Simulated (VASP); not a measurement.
# Si2MoN4 in VASP: further runs

Runs on Si2MoN4. Level: PBE. Tasks: single point.

Program: VASP 6.6.1. These are calculated values, not measurements. Logs are shortened: lines on timing, memory, paths and dates and some standing lists are left out, and cuts for length are marked.

### Step 1. The cell of the first run

The cell holds a slab with vacuum, 7 atoms: a = 2.835 Å, b = 2.879 Å, c = 37.674 Å, α = 90.00°, β = 90.00°, γ = 119.50°.

### Step 2. Single point, PBE (uniaxial x strain -2.0%)

Input file INCAR:

```
PREC = Accurate
ENCUT = 520
EDIFF = 1E-6
ISMEAR = -1
SIGMA = 0.02
LREAL = False
LASPH = True
NELM = 120
ALGO = Normal
ISIF = 2
LWAVE = False
LCHARG = False
LDIPOL = True
IDIPOL = 3
DIPOL = 0.5 0.5 0.345
GGA = PE
NBANDS = 30
GGA_COMPAT = False
NELMDL = -8
```

Input file KPOINTS:

```
Automatic mesh
0
Gamma
  12 12 1
```

Input file POSCAR:

```
Si2MoN4
1.0
    2.8351772187      0.0000000000      0.0000000000
   -1.4175886093      2.5054443833      0.0000000000
    0.0000000000      0.0000000000     37.6741022888
Mo N Si
1 4 2
Direct
    0.0028375977      0.0056751954      0.3450646256
    0.3353471227      0.6706942453      0.3783237718
    0.3353471227      0.6706942453      0.3118054793
    0.6639009989      0.3278019977      0.4378017604
    0.6639009989      0.3278019977      0.2523274907
    0.3326664130      0.6653328260      0.4243450071
    0.3326664130      0.6653328260      0.2657842440
```

Potentials or basis: VASP PAW PBE potentials, release 64 (Mo_sv, N, Si).

On the command line:

```
cat potpaw_PBE.64/Mo_sv/POTCAR potpaw_PBE.64/N/POTCAR potpaw_PBE.64/Si/POTCAR > POTCAR
mpirun -np 1 vasp_std > vasp.out
```

OUTCAR:

```text
PREC = Accurate
   ENCUT = 520
   EDIFF = 1E-6
   ISMEAR = -1
   LREAL = False
   LASPH = True
   NELM = 120
   ISIF = 2
   GGA = PE
   NELMDL = -8

 ion  position               nearest neighbor table
   1  0.003  0.006  0.345-   2 2.07   2 2.07   3 2.07   3 2.07   2 2.08   3 2.08
   2  0.335  0.671  0.378-   6 1.73   1 2.07   1 2.07   1 2.08
   3  0.335  0.671  0.312-   7 1.73   1 2.07   1 2.07   1 2.08
   4  0.664  0.328  0.438-   6 1.73   6 1.73   6 1.74
   5  0.664  0.328  0.252-   7 1.73   7 1.73   7 1.74
   6  0.333  0.665  0.424-   4 1.73   4 1.73   2 1.73   4 1.74
   7  0.333  0.665  0.266-   5 1.73   5 1.73   3 1.73   5 1.74

  LATTYP: Found a base centered orthorhombic cell.
 ALAT       =     2.8351772187
 B/A-ratio  =     1.7673987832
 C/A-ratio  =    13.2880943175

  Lattice vectors:

 A1 = (   1.4175886093,  -2.5054443833,   0.0000000000)
 A2 = (   1.4175886094,   2.5054443833,   0.0000000000)
 A3 = (   0.0000000000,   0.0000000000,  37.6741022888)

Analysis of symmetry for initial positions (statically):
=====================================================================
 Subroutine PRICEL returns:
 Original cell was already a primitive cell.

 Routine SETGRP: Setting up the symmetry group for a
 base centered orthorhombic supercell.

 Subroutine GETGRP returns: Found  4 space group operations
 (whereof  2 operations were pure point group operations)
 out of a pool of  8 trial point group operations.

The static configuration has the point symmetry C_1h.
 The point group associated with its full space group is C_2v.

Analysis of symmetry for dynamics (positions and initial velocities):
=====================================================================
 Subroutine PRICEL returns:
 Original cell was already a primitive cell.

 Routine SETGRP: Setting up the symmetry group for a
 base centered orthorhombic supercell.

 Subroutine GETGRP returns: Found  4 space group operations
 (whereof  2 operations were pure point group operations)
 out of a pool of  8 trial point group operations.

The dynamic configuration has the point symmetry C_1h.
 The point group associated with its full space group is C_2v.

 Subroutine INISYM returns: Found  4 space group operations
 (whereof  2 operations are pure point group operations),
 and found     1 'primitive' translations

----------------------------------------------------------------------------------------

                                     Primitive cell

  volume of cell :     267.6134

  direct lattice vectors                    reciprocal lattice vectors
     2.835177219  0.000000000  0.000000000     0.352711638  0.199565396  0.000000000
    -1.417588609  2.505444383  0.000000000     0.000000000  0.399130792  0.000000000
     0.000000000  0.000000000 37.674102289     0.000000000  0.000000000  0.026543433

  length of vectors
     2.835177219  2.878681820 37.674102289     0.405255286  0.399130792  0.026543433

  position of ions in fractional coordinates (direct lattice)
     0.002837598  0.005675195  0.345064626
     0.335347123  0.670694245  0.378323772
     0.335347123  0.670694245  0.311805479
     0.663900999  0.327801998  0.437801760
     0.663900999  0.327801998  0.252327491
     0.332666413  0.665332826  0.424345007
     0.332666413  0.665332826  0.265784244

  ion indices of the primitive-cell ions
   primitive index   ion index
                 1           1
                 2           2
                 3           3
                 4           4
                 5           5
                 6           6
                 7           7

----------------------------------------------------------------------------------------

 KPOINTS: Automatic mesh

Automatic generation of k-mesh.
 Grid dimensions read from file:
 generate k-points for:   12   12    1

 Generating k-lattice:

  Cartesian coordinates                     Fractional coordinates (reciprocal lattice)
     0.029392636  0.016630450  0.000000000     0.083333333  0.000000000  0.000000000
     0.000000000  0.033260899  0.000000000     0.000000000  0.083333333  0.000000000
     0.000000000  0.000000000  0.026543433     0.000000000  0.000000000  1.000000000

  Length of vectors
     0.033771274  0.033260899  0.026543433

  Shift w.r.t. Gamma in fractional coordinates (k-lattice)
     0.000000000  0.000000000  0.000000000

 Subroutine IBZKPT returns following result:
 ===========================================

 Found     43 irreducible k-points:

 Following reciprocal coordinates:
            Coordinates               Weight
  0.000000  0.000000  0.000000      1.000000
  0.083333  0.000000  0.000000      4.000000
  0.166667  0.000000  0.000000      4.000000
  0.250000  0.000000  0.000000      4.000000
  0.333333  0.000000  0.000000      4.000000
  0.416667  0.000000  0.000000      4.000000
[... 16 lines left out ...]
  0.333333  0.166667  0.000000      4.000000
  0.416667  0.166667  0.000000      4.000000
 [... further k-points ...]
   k-points           NKPTS =     43   k-points in BZ     NKDIM =     43   number of bands    NBANDS=     30
   number of dos      NEDOS =    301   number of ions     NIONS =      7
   total plane-waves  NPLWV = 161280
   dimension x,y,z NGX =    24 NGY =   24 NGZ =  280
   dimension x,y,z NGXF=    48 NGYF=   48 NGZF=  560
   ions per type =               1   4   2
   NGX,Y,Z   is equivalent  to a cutoff of  14.07, 13.86, 12.36 a.u.
   NGXF,Y,Z  is equivalent  to a cutoff of  28.15, 27.72, 24.71 a.u.
 SYSTEM =  unknown system
   PREC   = accura    normal or accurate (medium, high low for compatibility)
   ISTART =      0    job   : 0-new  1-cont  2-samecut
   ICHARG =      2    charge: 1-file 2-atom 10-const
   ISPIN  =      1    spin polarized calculation?
   LNONCOLLINEAR =      F non collinear calculations
   LSORBIT =      F    spin-orbit coupling
   LASPH  =      T    aspherical Exc in radial PAW
   ENCUT  =  520.0 eV  38.22 Ry    6.18 a.u.   5.27  5.35 70.05*2*pi/ulx,y,z
   NELM   =    120;   NELMIN=  2; NELMDL= -8     # of ELM steps
   EDIFF  = 0.1E-05   stopping-criterion for ELM
   LREAL  =      F    real-space projection
   EDIFFG = 0.1E-04   stopping-criterion for IOM
   NSW    =      0    number of steps for IOM
   IBRION =     -1    ionic relax: 0-MD 1-quasi-New 2-CG
   NFREE  =      0    steps in history (QN), initial steepest desc. (CG)
   ISIF   =      2    stress and relaxation
   ISYM   =      2    0-nonsym 1-usesym 2-fastsym
   POTIM  = 0.5000    time-step for ionic-motion
   TEBEG  =    0.0;   TEEND  =   0.0 temperature during run
   PSTRESS=    0.0 pullay stress
   NELECT =      42.0000    total number of electrons
   NUPDOWN=      -1.0000    fix difference up-down
   EMIN   =  10.00;   EMAX   =-10.00  energy-range for DOS
   EFERMI =   0.00;   METHOD = LEGACY
   ISMEAR =    -1;   SIGMA  =   0.02  broadening in eV -4-tet -1-fermi 0-gaus
   EFERMI_NEDOS =   21; number of points for ismear=-14 and -15
   IALGO  =     38    algorithm
   IMIX   =      4    mixing-type and parameters
     AMIX     =   0.40;   BMIX     =  1.00
     AMIX_MAG =   1.60;   BMIX_MAG =  1.00
  volume/ion in A,a.u.               =      38.23       257.99
  Fermi-wavevector in a.u.,A,eV,Ry     =   0.883057  1.668735 10.609677  0.779789
  Thomas-Fermi vector in A             =   2.003772
   LORBIT       =      0    0 simple, 1 ext, 2 COOP (PROOUT), +10 PAW based schemes
   GGA     = PE    functional components
   LHFCALC =     F    Hartree Fock is set to
   AEXX    =    0.0000 exact exchange contribution
   IVDW    =     0    specifies the selected vdW correction
   LEPSILON=     F    determine dielectric tensor
   LRPA    =     F    only Hartree local field effects (RPA)
 non-spin polarized calculation
  energy-cutoff  :      520.00
  volume of cell :      267.61
 maximum number of plane-waves:      7281
 NGX is ok and might be reduce to    24
   NGX = 11   NGY = 11   NGZ =141

 dipolmoment           0.000000      0.000000     -0.000000 electrons x Angstroem

 number of electron      41.9999998 magnetization

 dipolmoment           0.000000      0.000000      0.000001 electrons x Angstroem

 Free energy of the ion-electron system (eV)
  ---------------------------------------------------
  ext. energy  EPLUGINS =         0.00000000
  ---------------------------------------------------
  free energy    TOTEN  =       -61.62201399 eV

  energy without entropy =      -61.62201399  energy(sigma->0) =      -61.62201399

 E-fermi :  -1.1939     XC(G=0):  -3.3656

 val. band max:       -1.6522834533   @ k =   0.0000   0.0000   0.0000
 cond. band min:       0.4006325091   @ k =   0.3333   0.3333   0.0000
 fundamental gap:      2.0529159624
 Fermi energy:        -1.1939184589

 k-point     1 :       0.0000    0.0000    0.0000
  band No.  band energies     occupation
      1     -62.8953      2.00000
      2     -37.0423      2.00000
      3     -36.5770      2.00000
      4     -36.5294      2.00000
      5     -20.6307      2.00000
      6     -20.5370      2.00000
[... 22 lines left out ...]
     29       3.6605      0.00000
     30       3.8152      0.00000

 k-point     2 :       0.0833    0.0000    0.0000
  band No.  band energies     occupation
      1     -62.8856      2.00000
      2     -37.0270      2.00000
      3     -36.6238      2.00000
      4     -36.5742      2.00000
      5     -20.5103      2.00000
      6     -20.4218      2.00000
[... 22 lines left out ...]
     29       3.8800      0.00000
     30       4.0081      0.00000

 k-point     3 :       0.1667    0.0000    0.0000
  band No.  band energies     occupation
      1     -62.8589      2.00000
      2     -36.9851      2.00000
      3     -36.8187      2.00000
      4     -36.6257      2.00000
      5     -20.1583      2.00000
      6     -20.0847      2.00000
[... 22 lines left out ...]
     29       4.2684      0.00000
     30       4.4697      0.00000

 k-point     4 :       0.2500    0.0000    0.0000
  band No.  band energies     occupation
      1     -62.8222      2.00000
      2     -37.0858      2.00000
      3     -36.9274      2.00000
      4     -36.6866      2.00000
      5     -19.6049      2.00000
      6     -19.5540      2.00000
[... 22 lines left out ...]
     29       4.6755      0.00000
     30       5.2887      0.00000

 k-point     5 :       0.3333    0.0000    0.0000
  band No.  band energies     occupation
      1     -62.7852      2.00000
      2     -37.3452      2.00000
      3     -36.8690      2.00000
      4     -36.7462      2.00000
      5     -18.9156      2.00000
      6     -18.8940      2.00000
[... 22 lines left out ...]
     29       5.4736      0.00000
     30       6.3546      0.00000
[... 526 lines left out ...]
     29       4.8077      0.00000
     30       5.7371      0.00000

 k-point    22 :       0.2500    0.1667    0.0000
  band No.  band energies     occupation
      1     -62.7759      2.00000
      2     -37.3289      2.00000
      3     -36.8595      2.00000
      4     -36.8526      2.00000
      5     -18.6708      2.00000
      6     -18.6594      2.00000
[... 22 lines left out ...]
     29       5.6385      0.00000
     30       6.8154      0.00000

 k-point    23 :       0.3333    0.1667    0.0000
  band No.  band energies     occupation
      1     -62.7512      2.00000
      2     -37.4571      2.00000
      3     -36.9392      2.00000
      4     -36.8138      2.00000
      5     -18.0514      2.00000
      6     -18.0385      2.00000
[... 22 lines left out ...]
     29       6.2936      0.00000
     30       6.8550      0.00000

 k-point    24 :       0.4167    0.1667    0.0000
  band No.  band energies     occupation
      1     -62.7409      2.00000
      2     -37.5142      2.00000
      3     -36.9640      2.00000
      4     -36.7982      2.00000
      5     -17.7448      2.00000
      6     -17.7238      2.00000
[... 22 lines left out ...]
     29       6.5876      0.00000
     30       6.7113      0.00000

 [... further k-points ...]

------------------------ aborting loop because EDIFF is reached ----------------------------------------

 vacuum level on the upper side and lower side of the slab       (xc-potential included)        -0.008        -0.008

  FORCE on cell =-STRESS in cart. coord.  units (eV):
  Direction    XX          YY          ZZ          XY          YZ          ZX
  --------------------------------------------------------------------------------------
  -------------------------------------------------------------------------------------
  Total        7.5344497      3.8115343      1.9749773      0.0000000      0.0000000      0.0000000
  in kB       45.1080685     22.8193108     11.8240104      0.0000000      0.0000000      0.0000000
  external PRESSURE =      26.5837965 kB  Pullay stress =       0.0000000 kB

 VOLUME and BASIS-vectors are now :
 -----------------------------------------------------------------------------
  energy-cutoff  :      520.00
  volume of cell :      267.61
      direct lattice vectors                 reciprocal lattice vectors
     2.835177219  0.000000000  0.000000000     0.352711638  0.199565396  0.000000000
    -1.417588609  2.505444383  0.000000000     0.000000000  0.399130792  0.000000000
     0.000000000  0.000000000 37.674102289     0.000000000  0.000000000  0.026543433

 POSITION                                       TOTAL-FORCE (eV/Angst)
 -----------------------------------------------------------------------------------
      0.00000      0.01422     13.00000         0.000000      0.018922     -0.000000
      0.00000      1.68039     14.25301        -0.000000     -0.006671     -0.092385
      0.00000      1.68039     11.74699        -0.000000     -0.006671      0.092385
      1.41759      0.82129     16.49379        -0.000000     -0.017997      0.336789
      1.41759      0.82129      9.50621        -0.000000     -0.017997     -0.336789
      0.00000      1.66695     15.98682         0.000000      0.015207     -0.013200
      0.00000      1.66695     10.01318         0.000000      0.015207      0.013200
 -----------------------------------------------------------------------------------
    total drift:                               -0.000000      0.000205      0.000052

  FREE ENERGIE OF THE ION-ELECTRON SYSTEM (eV)
  ---------------------------------------------------
  free  energy   TOTEN  =       -61.6220139896 eV

  energy  without entropy=      -61.6220139896  energy(sigma->0) =      -61.62201399

 vacuum level on the upper side and lower side of the slab         3.738         3.738
```

It took 20 min on 1 thread of Oxide Virtual Turin-like, shared host; peak memory 0.6 GiB.

Results:

| Quantity | Value |
| --- | --- |
| Free energy | -61.6220 eV |
| Largest force | 0.337 eV/Å |
| Band gap on the k mesh | 2.05 eV (least direct gap 2.25 eV) |

Forces in eV/Å, atoms in the order of the input:
```
Mo   0.000  0.019  0.000
N    0.000 -0.007 -0.092
N    0.000 -0.007  0.092
N    0.000 -0.018  0.337
N    0.000 -0.018 -0.337
Si   0.000  0.015 -0.013
Si   0.000  0.015  0.013
```

Caveat: the cell differs from its parent crystal (uniaxial x strain -2.0%).

[end of part 1 of 2]
